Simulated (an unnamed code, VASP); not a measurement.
# Al3Pd: VASP beside the unnamed code

```
CELL_PARAMETERS angstrom
-2.32620 2.47902 2.96276
2.32620 -2.47902 2.96276
2.32620 2.47902 -2.96276
ATOMIC_POSITIONS crystal
Al 0.00000 0.00000 0.00000
Al 0.66654 0.66654 0.00000
Al 0.33346 0.33346 0.00000
Pd 0.50000 0.00000 0.50000
```

Alike in both runs: task relaxation of cell and atoms; functional PBE; k mesh 6 × 6 × 6; occupations gaussian, width 0.1 eV; no spin polarisation.

```csv
,VASP,unnamed code
version,VASP 6.6.1,unnamed code
potentials or method,"VASP PAW PBE potentials, release 64 (Al, Pd), cutoff 600 eV","scalar-relativistic, plane waves, PAW"
valence electrons in the cell,19,27
```

The unnamed code gave:

| Property | Result |
| --- | --- |
| gap on the k mesh at the Fermi level, each at its own relaxed structure (eV) | none |
| relaxed volume (Å³/atom) | 20.06 |
| relaxed cell length with the largest relative difference (Å) | 5.170 |

Q: Estimate VASP's values.

A: gap on the k mesh at the Fermi level, each at its own relaxed structure (eV): none; relaxed volume (Å³/atom): 20.01; relaxed cell length with the largest relative difference (Å): 5.164.

A gap of «none» marks a metal or a gap that the smearing closes. VASP's potentials hold 19 valence electrons a cell and the unnamed code's 27, so a difference there can come from the potentials and not from the codes.

Noted on VASP's run: the volume moved by over 15 %.

Run times:

- unnamed code: 42 s of wall time on 1 thread of an Arm Neoverse V2, started by `dft run input.yaml --threads 1 --pin off --max-ram 2560MiB --backend cpu --events-out ev --progress --plain --runs-dir out`.

Each time is that of a single run on a shared host, so it is rough. The unnamed code's time covers its whole relaxation, of 13 steps. The unnamed code was a development build. These times show the scale of the cost.
